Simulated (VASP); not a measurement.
The system is GaIr.

```
CELL_PARAMETERS angstrom
3.00400 0.00000 0.00000
0.00000 3.00400 0.00000
0.00000 0.00000 3.00400
ATOMIC_POSITIONS crystal
Ga 0.00000 0.00000 0.00000
Ir 0.50000 0.50000 0.50000
```

* Program: VASP 6.6.1
* Task: relaxation of cell and atoms
* Functional: PBEsol
* Potentials or basis: VASP PAW PBE potentials, release 64 (Ga_d, Ir)
* Cutoff: 500 eV
* k mesh: 14 × 14 × 14
* Occupations: fermi-dirac, width 0.1 eV
* Spin: no spin polarisation

At the start: pressure 4.6 GPa; volume 13.55 Å³/atom.

How do energy, volume and symmetry change on relaxing?

Over 16 steps the energy falls by 3.5 meV/atom and the volume is 13.80 Å³/atom (+1.8 %); space group Pm-3m (No. 221, to 0.1 Å) before and after.

The path:
```
step  energy change (eV)  largest force (eV/Å)  pressure (GPa)  volume (Å³)
   1              0.0000                0.0000            4.63        27.11
   2              0.0226                0.0000           -8.49        28.67
   3             -0.0070                0.0000           -0.06        27.61
   4             -0.0070                0.0000            0.04        27.60
   5             -0.0070                0.0000            0.04        27.60
   6             -0.0070                0.0000            0.04        27.60
   7             -0.0070                0.0000            0.04        27.60
   8             -0.0070                0.0000            0.04        27.60
   9             -0.0070                0.0000            0.04        27.60
  10             -0.0070                0.0000            0.04        27.60
  11             -0.0070                0.0000            0.04        27.60
  12             -0.0070                0.0000            0.04        27.60
  13             -0.0070                0.0000            0.04        27.60
  14             -0.0070                0.0000            0.03        27.60
  15             -0.0070                0.0000            0.02        27.60
  16             -0.0070                0.0000            0.01        27.60
```

Final structure:
```cif
data_structure
_symmetry_space_group_name_H-M 'P 1'
_symmetry_Int_Tables_number 1
_cell_length_a 3.0220
_cell_length_b 3.0220
_cell_length_c 3.0220
_cell_angle_alpha 90.000
_cell_angle_beta 90.000
_cell_angle_gamma 90.000
_cell_volume 27.60
loop_
_atom_site_label
_atom_site_type_symbol
_atom_site_fract_x
_atom_site_fract_y
_atom_site_fract_z
_atom_site_occupancy
Ga1 Ga 0.00000 0.00000 0.00000 1
Ir1 Ir 0.50000 0.50000 0.50000 1
```

Caveat: the PAW data sets were made with another functional, which shifts forces and pressure a little.

The PBEsol cell relaxation behind this (2 atoms in its input) took 5.7 min of wall time on one MPI rank of Intel Xeon 8481C. Command: `mpirun -np 1 vasp_std > vasp.out`. The host was shared with other jobs, which can slow a run.
